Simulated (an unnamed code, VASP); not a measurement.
AlIn2Sb2As: VASP beside the unnamed code

```
Al In Sb As
1.0
     5.42453    0.00000    0.00000
    -2.71226    4.69778    0.00000
     0.00000    0.00000    5.92699
Al In Sb As
1 2 2 1
Direct
  0.00000 0.00000 0.00000
  0.33333 0.66667 0.50000
  0.66667 0.33333 0.50000
  0.33333 0.66667 0.00000
  0.66667 0.33333 0.00000
  0.00000 0.00000 0.50000
```

Change from the starting cell: species swapped into the LiCeCu2P2 type (P-3m1, No. 164).

Alike in both runs: functional PBE; k mesh 12 × 12 × 6; occupations gaussian, width 0.1 eV; no spin polarisation.

The unnamed code relaxed the structure, and its values are those at the end. VASP's run is a single point on that final structure, the one shown.

|  | VASP | unnamed code |
| --- | --- | --- |
| version | VASP 6.6.1 | unnamed code |
| potentials or method | VASP PAW PBE potentials, release 64 (Al, In_d, Sb, As) | scalar-relativistic, plane waves, PAW |
| plane-wave cutoff (eV) | 520 | 420 |
| valence electrons in the cell | 44 | 74 |

|  | VASP | unnamed code | unnamed code less VASP |
| --- | --- | --- | --- |
| gap on the k mesh at the Fermi level (eV) | none | none | - |
| pressure (GPa) | 0.0 | 0.0 | 0.00 |

A gap of «none» marks a metal or a gap that the smearing closes. The functional is the same, so the differences come from potentials, cutoffs and numerics. VASP's potentials hold 44 valence electrons a cell and the unnamed code's 74, so a difference there can come from the potentials and not from the codes.

Neither program's run includes spin-orbit coupling.

Run times:

- unnamed code: 141 s of wall time on 1 thread of an Arm Neoverse V2, started by `dft run input.yaml --threads 1 --pin off --max-ram 2560MiB --backend cpu --events-out ev --progress --plain --runs-dir out`.

Each time is that of a single run on a host shared with other jobs, which can slow it. The unnamed code's time covers its whole relaxation, of 5 steps. The unnamed code was a development build.
